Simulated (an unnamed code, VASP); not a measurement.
## Mg2S in VASP and in the unnamed code

```xyz
6
Lattice="-3.2876 3.2876 2.7366 3.2876 -3.2876 2.7366 3.2876 3.2876 -2.7366" Properties=species:S:1:pos:R:3 pbc="T T T"
Mg    1.0980    4.3856    0.0000
Mg    2.1895    1.0980    0.0000
Mg    2.1895   -1.0980    2.7366
Mg    1.0980    2.1895    2.7366
S     0.0000    0.0000    1.3683
S     0.0000    0.0000    4.1049
```

Alike in both runs: task relaxation of cell and atoms; functional PBE; k mesh 10 × 10 × 10; occupations gaussian, width 0.1 eV; no spin polarisation.

|  | VASP | unnamed code |
| --- | --- | --- |
| version | VASP 6.6.1 | unnamed code |
| potentials or method | VASP PAW PBE potentials, release 64 (Mg, S) | scalar-relativistic, plane waves, PAW |
| plane-wave cutoff (eV) | 600 | 420 |
| valence electrons in the cell | 20 | 52 |

VASP gave:

- gap on the k mesh at the Fermi level, each at its own relaxed structure (eV): none
- relaxed volume (Å³/atom): 20.12
- relaxed length of the cell vector where the two differ most in proportion (Å): 5.422

Problem. Which values does the unnamed code return?

Solution. gap on the k mesh at the Fermi level, each at its own relaxed structure (eV): none; relaxed volume (Å³/atom): 20.19; relaxed length of the cell vector where the two differ most in proportion (Å): 5.429.

A gap of «none» marks a metal or a gap that the smearing closes. VASP's potentials hold 20 valence electrons a cell and the unnamed code's 52, so a difference there can come from the potentials and not from the codes.

Cost of the runs:

|  | VASP | unnamed code |
| --- | --- | --- |
| wall time | not given | 253 s |
| run on | 1 core | 1 thread |
| processor | Intel Xeon Platinum 8488C (Sapphire Rapids) | Arm Neoverse V1 |
| launch command | `mpirun -np 1 vasp_std > vasp.out` | `dft run input.yaml --threads 1 --pin off --max-ram 2560MiB --backend cpu --events-out ev --progress --plain --runs-dir out` |

Each run was timed once on a shared host, so it is rough. The unnamed code's time covers its whole relaxation, of 12 steps. The unnamed code was a development build. These times show the scale of the cost.
